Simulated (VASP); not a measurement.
# Al3Si2F (P6/mmm) in VASP: single point with PBE

Aim: the single point of Al3Si2F with PBE.

All numbers are computed with VASP 6.6.1; they aren't measurements. Logs are shortened: lines on timing, memory, paths and dates and some standing lists are left out, and cuts for length are marked.

### Step 1. The cell of the first run

The structure is hexagonal, space group P6/mmm (No. 191). Conventional cell: a = 4.524 Å, b = 4.524 Å, c = 8.905 Å, α = 90.00°, β = 90.00°, γ = 120.00°. Within 3.4 Å of Al (site symmetry -6m2) lie 6 Al at 2.61 Å. Within 3.3 Å of Al (site symmetry 6/mmm) lie 2 Si at 2.49 Å and 6 Al at 2.61 Å. Si (site symmetry 6mm) has 1 F at 1.96 Å and 1 Al at 2.49 Å within 2.6 Å. F (site symmetry 6/mmm) has 2 Si at 1.96 Å within 2.6 Å.

The cell was generated, and may not be a known phase.

### Step 2. Single point, PBE

File INCAR:

```
  PREC = Accurate
  ENCUT = 600
  EDIFF = 1E-6
  ISMEAR = 0
  SIGMA = 0.15
  LREAL = F
  LASPH = T
  NELM = 120
  ALGO = Normal
  ISIF = 2
  LWAVE = F
  LCHARG = T
  GGA = PE
  LELF = T
  LVHAR = T
  NBANDS = 21
  GGA_COMPAT = F
```

File KPOINTS:

```
Automatic mesh
0
Gamma
  4 4 2
```

File POSCAR:

```
Al3Si2F
1.0
    4.5244130101     -0.0000000035      0.0000000000
   -2.2622065021      3.9182566057      0.0000000000
    0.0000000000      0.0000000000      8.9048064906
Al Si F
3 2 1
Direct
    0.3333333333      0.6666666667      0.5000000000
    0.6666666667      0.3333333333      0.5000000000
    0.0000000000      0.0000000000      0.5000000000
    0.0000000000      0.0000000000      0.2199188086
    0.0000000000      0.0000000000      0.7800811914
    0.0000000000      0.0000000000      0.0000000000
```

Potentials or basis: VASP PAW PBE potentials, release 64 (Al, Si, F).

Command:

```bash
$ cat potpaw_PBE.64/Al/POTCAR potpaw_PBE.64/Si/POTCAR potpaw_PBE.64/F/POTCAR > POTCAR
$ mpirun -np 1 vasp_std > vasp.out
```

OUTCAR:

```text
PREC = Accurate
   ENCUT = 600
   EDIFF = 1E-6
   ISMEAR = 0
   LREAL = F
   LASPH = T
   NELM = 120
   ISIF = 2
   GGA = PE

 ion  position               nearest neighbor table
   1  0.333  0.667  0.500-   2 2.61   2 2.61   3 2.61   3 2.61   3 2.61   2 2.61
   2  0.667  0.333  0.500-   1 2.61   1 2.61   3 2.61   3 2.61   3 2.61   1 2.61
   3  0.000  0.000  0.500-   4 2.49   5 2.49   1 2.61   2 2.61   2 2.61   1 2.61   2 2.61   1 2.61

   4  0.000  0.000  0.220-   6 1.96   3 2.49
   5  0.000  0.000  0.780-   6 1.96   3 2.49
   6  0.000  0.000  0.000-   4 1.96   5 1.96

  LATTYP: Found a hexagonal cell.
 ALAT       =     4.5244130101
 C/A-ratio  =     1.9681683504

  Lattice vectors:

 A1 = (   4.5244130101,  -0.0000000035,   0.0000000000)
 A2 = (  -2.2622065021,   3.9182566057,   0.0000000000)
 A3 = (   0.0000000000,   0.0000000000,   8.9048064906)

Analysis of symmetry for initial positions (statically):
=====================================================================
 Subroutine PRICEL returns:
 Original cell was already a primitive cell.

 Routine SETGRP: Setting up the symmetry group for a
 hexagonal supercell.

 Subroutine GETGRP returns: Found 24 space group operations
 (whereof 24 operations were pure point group operations)
 out of a pool of 24 trial point group operations.

The static configuration has the point symmetry D_6h.

Analysis of symmetry for dynamics (positions and initial velocities):
=====================================================================
 Subroutine PRICEL returns:
 Original cell was already a primitive cell.

 Routine SETGRP: Setting up the symmetry group for a
 hexagonal supercell.

 Subroutine GETGRP returns: Found 24 space group operations
 (whereof 24 operations were pure point group operations)
 out of a pool of 24 trial point group operations.

The dynamic configuration has the point symmetry D_6h.

 Subroutine INISYM returns: Found 24 space group operations
 (whereof 24 operations are pure point group operations),
 and found     1 'primitive' translations

----------------------------------------------------------------------------------------

                                     Primitive cell

  volume of cell :     157.8627

  direct lattice vectors                    reciprocal lattice vectors
     4.524413010 -0.000000003  0.000000000     0.221023147  0.127607773  0.000000000
    -2.262206502  3.918256606  0.000000000     0.000000000  0.255215546  0.000000000
     0.000000000  0.000000000  8.904806491     0.000000000  0.000000000  0.112298903

  length of vectors
     4.524413010  4.524413010  8.904806491     0.255215546  0.255215546  0.112298903

  position of ions in fractional coordinates (direct lattice)
     0.333333333  0.666666667  0.500000000
     0.666666667  0.333333333  0.500000000
     0.000000000  0.000000000  0.500000000
     0.000000000  0.000000000  0.219918809
     0.000000000  0.000000000  0.780081191
     0.000000000  0.000000000  0.000000000

  ion indices of the primitive-cell ions
   primitive index   ion index
                 1           1
                 2           2
                 3           3
                 4           4
                 5           5
                 6           6

----------------------------------------------------------------------------------------

 KPOINTS: Automatic mesh

Automatic generation of k-mesh.
 Grid dimensions read from file:
 generate k-points for:    4    4    2

 Generating k-lattice:

  Cartesian coordinates                     Fractional coordinates (reciprocal lattice)
     0.055255787  0.031901943  0.000000000     0.250000000  0.000000000  0.000000000
     0.000000000  0.063803887  0.000000000    -0.000000000  0.250000000  0.000000000
     0.000000000  0.000000000  0.056149451     0.000000000  0.000000000  0.500000000

  Length of vectors
     0.063803887  0.063803887  0.056149451

  Shift w.r.t. Gamma in fractional coordinates (k-lattice)
     0.000000000  0.000000000  0.000000000

 Subroutine IBZKPT returns following result:
 ===========================================

 Found      8 irreducible k-points:

 Following reciprocal coordinates:
            Coordinates               Weight
  0.000000  0.000000  0.000000      1.000000
  0.250000  0.000000  0.000000      6.000000
  0.500000  0.000000  0.000000      3.000000
  0.250000  0.250000  0.000000      6.000000
  0.000000  0.000000  0.500000      1.000000
  0.250000  0.000000  0.500000      6.000000
  0.500000  0.000000  0.500000      3.000000
  0.250000  0.250000  0.500000      6.000000
   k-points           NKPTS =      8   k-points in BZ     NKDIM =      8   number of bands    NBANDS=     21
   number of dos      NEDOS =    301   number of ions     NIONS =      6
   total plane-waves  NPLWV =  93312
   dimension x,y,z NGX =    36 NGY =   36 NGZ =   72
   dimension x,y,z NGXF=    72 NGYF=   72 NGZF=  144
   ions per type =               3   2   1
   NGX,Y,Z   is equivalent  to a cutoff of  13.23, 13.23, 13.44 a.u.
   NGXF,Y,Z  is equivalent  to a cutoff of  26.46, 26.46, 26.88 a.u.
 SYSTEM =  unknown system
   PREC   = accura    normal or accurate (medium, high low for compatibility)
   ISTART =      0    job   : 0-new  1-cont  2-samecut
   ICHARG =      2    charge: 1-file 2-atom 10-const
   ISPIN  =      1    spin polarized calculation?
   LNONCOLLINEAR =      F non collinear calculations
   LSORBIT =      F    spin-orbit coupling
   LASPH  =      T    aspherical Exc in radial PAW
   ENCUT  =  600.0 eV  44.10 Ry    6.64 a.u.   9.04  9.04 17.79*2*pi/ulx,y,z
   NELM   =    120;   NELMIN=  2; NELMDL= -5     # of ELM steps
   EDIFF  = 0.1E-05   stopping-criterion for ELM
   LREAL  =      F    real-space projection
   EDIFFG = 0.1E-04   stopping-criterion for IOM
   NSW    =      0    number of steps for IOM
   IBRION =     -1    ionic relax: 0-MD 1-quasi-New 2-CG
   NFREE  =      0    steps in history (QN), initial steepest desc. (CG)
   ISIF   =      2    stress and relaxation
   ISYM   =      2    0-nonsym 1-usesym 2-fastsym
   POTIM  = 0.5000    time-step for ionic-motion
   TEBEG  =    0.0;   TEEND  =   0.0 temperature during run
   PSTRESS=    0.0 pullay stress
   NELECT =      24.0000    total number of electrons
   NUPDOWN=      -1.0000    fix difference up-down
   EMIN   =  10.00;   EMAX   =-10.00  energy-range for DOS
   EFERMI =   0.00;   METHOD = LEGACY
   ISMEAR =     0;   SIGMA  =   0.15  broadening in eV -4-tet -1-fermi 0-gaus
   EFERMI_NEDOS =   21; number of points for ismear=-14 and -15
   IALGO  =     38    algorithm
   IMIX   =      4    mixing-type and parameters
     AMIX     =   0.40;   BMIX     =  1.00
     AMIX_MAG =   1.60;   BMIX_MAG =  1.00
  volume/ion in A,a.u.               =      26.31       177.55
  Fermi-wavevector in a.u.,A,eV,Ry     =   0.873746  1.651141 10.387132  0.763433
  Thomas-Fermi vector in A             =   1.993180
   LORBIT       =      0    0 simple, 1 ext, 2 COOP (PROOUT), +10 PAW based schemes
   GGA     = PE    functional components
   LHFCALC =     F    Hartree Fock is set to
   AEXX    =    0.0000 exact exchange contribution
   IVDW    =     0    specifies the selected vdW correction
   LEPSILON=     F    determine dielectric tensor
   LRPA    =     F    only Hartree local field effects (RPA)
 non-spin polarized calculation
 Gauss-broadening in eV      SIGMA  =   0.15
  energy-cutoff  :      600.00
  volume of cell :      157.86
 maximum number of plane-waves:      5302
   NGX = 19   NGY = 19   NGZ = 35

 number of electron      24.0000002 magnetization

 Free energy of the ion-electron system (eV)
  ---------------------------------------------------
  ext. energy  EPLUGINS =         0.00000000
  ---------------------------------------------------
  free energy    TOTEN  =       -21.43625148 eV

  energy without entropy =      -21.40296205  energy(sigma->0) =      -21.41960677

 E-fermi :   2.8474     XC(G=0):  -7.7492

 val. band max:        2.7407313964   @ k =   0.2500   0.2500   0.5000
 cond. band min:       2.8667510485   @ k =   0.5000   0.0000   0.0000
 fundamental gap:      0.1260196521
 Fermi energy:         2.8474005848

 k-point     1 :       0.0000    0.0000    0.0000
  band No.  band energies     occupation
      1     -22.6360      2.00000
      2      -7.4408      2.00000
      3      -7.2313      2.00000
      4      -3.7363      2.00000
      5      -3.5568      2.00000
      6      -3.5568      2.00000
[... 13 lines left out ...]
     20       5.9743      0.00000
     21       7.7575      0.00000

 k-point     2 :       0.2500    0.0000    0.0000
  band No.  band energies     occupation
      1     -22.6345      2.00000
      2      -7.1767      2.00000
      3      -6.8963      2.00000
      4      -3.6325      2.00000
      5      -3.5725      2.00000
      6      -3.4715      2.00000
[... 13 lines left out ...]
     20       6.7726      0.00000
     21       7.4599      0.00000

 k-point     3 :       0.5000    0.0000    0.0000
  band No.  band energies     occupation
      1     -22.6329      2.00000
      2      -7.1224      2.00000
      3      -5.7671      2.00000
      4      -4.5323      2.00000
      5      -3.6761      2.00000
      6      -3.5882      2.00000
[... 13 lines left out ...]
     20       8.1405      0.00000
     21       8.2139      0.00000

 k-point     4 :       0.2500    0.2500    0.0000
  band No.  band energies     occupation
      1     -22.6329      2.00000
      2      -7.1227      2.00000
      3      -5.9267      2.00000
      4      -3.8239      2.00000
      5      -3.6252      2.00000
      6      -3.6232      2.00000
[... 13 lines left out ...]
     20       8.2770      0.00000
     21       8.8153      0.00000

 k-point     5 :       0.0000    0.0000    0.5000
  band No.  band energies     occupation
      1     -22.6360      2.00000
      2      -7.7398      2.00000
      3      -6.6721      2.00000
      4      -4.7789      2.00000
      5      -3.5564      2.00000
      6      -3.5564      2.00000
[... 13 lines left out ...]
     20       7.5121      0.00000
     21       8.3193      0.00000

 k-point     6 :       0.2500    0.0000    0.5000
  band No.  band energies     occupation
      1     -22.6345      2.00000
      2      -7.4432      2.00000
      3      -6.3815      2.00000
      4      -4.5029      2.00000
      5      -3.6190      2.00000
      6      -3.5716      2.00000
[... 13 lines left out ...]
     20       7.2139      0.00000
     21       8.0844      0.00000

 k-point     7 :       0.5000    0.0000    0.5000
  band No.  band energies     occupation
      1     -22.6329      2.00000
      2      -7.2089      2.00000
      3      -5.3085      2.00000
      4      -4.5176      2.00000
      5      -4.1384      2.00000
      6      -3.7057      2.00000
[... 13 lines left out ...]
     20       8.2039      0.00000
     21       8.6123      0.00000

 k-point     8 :       0.2500    0.2500    0.5000
  band No.  band energies     occupation
      1     -22.6329      2.00000
      2      -7.2158      2.00000
      3      -5.5400      2.00000
      4      -4.1527      2.00000
      5      -3.6674      2.00000
      6      -3.6161      2.00000
[... 13 lines left out ...]
     20       8.1969      0.00000
     21       8.4036      0.00000

------------------------ aborting loop because EDIFF is reached ----------------------------------------

  FORCE on cell =-STRESS in cart. coord.  units (eV):
  Direction    XX          YY          ZZ          XY          YZ          ZX
  --------------------------------------------------------------------------------------
  -------------------------------------------------------------------------------------
  Total       -0.1334616     -0.1334616     -0.0926350      0.0000000     -0.0000000      0.0000000
  in kB       -1.3545261     -1.3545261     -0.9401690      0.0000000     -0.0000000      0.0000000
  external PRESSURE =      -1.2164071 kB  Pullay stress =       0.0000000 kB

 VOLUME and BASIS-vectors are now :
 -----------------------------------------------------------------------------
  energy-cutoff  :      600.00
  volume of cell :      157.86
      direct lattice vectors                 reciprocal lattice vectors
     4.524413010 -0.000000003  0.000000000     0.221023147  0.127607773  0.000000000
    -2.262206502  3.918256606  0.000000000     0.000000000  0.255215546  0.000000000
     0.000000000  0.000000000  8.904806491     0.000000000  0.000000000  0.112298903

 POSITION                                       TOTAL-FORCE (eV/Angst)
 -----------------------------------------------------------------------------------
      0.00000      2.61217      4.45240         0.000000      0.000000     -0.000000
      2.26221      1.30609      4.45240         0.000000      0.000000      0.000000
      0.00000      0.00000      4.45240         0.000000      0.000000      0.000000
      0.00000      0.00000      1.95833        -0.000000     -0.000000     -0.001421
      0.00000      0.00000      6.94647        -0.000000     -0.000000      0.001421
      0.00000      0.00000      0.00000         0.000000      0.000000      0.000000
 -----------------------------------------------------------------------------------
    total drift:                                0.000000      0.000000     -0.000000

  FREE ENERGIE OF THE ION-ELECTRON SYSTEM (eV)
  ---------------------------------------------------
  free  energy   TOTEN  =       -21.4362514831 eV

  energy  without entropy=      -21.4029620493  energy(sigma->0) =      -21.41960677
```

Wall time 41 s (1 thread of Intel Xeon 8481C, shared host); peak memory 0.29 GiB.

Results:

```yaml
Free_energy: -21.4363 eV
Pressure: -0.1 GPa
Band_gap_on_the_k_mesh: zero (bands 12 and 13 overlap by 0.76 eV)
```

Caveat: the k points lie up to 0.40 Å⁻¹ apart, too coarse for converged energies and pressures of a metal.

The gap in the log of VASP goes by the Fermi energy; the results here count the filled bands.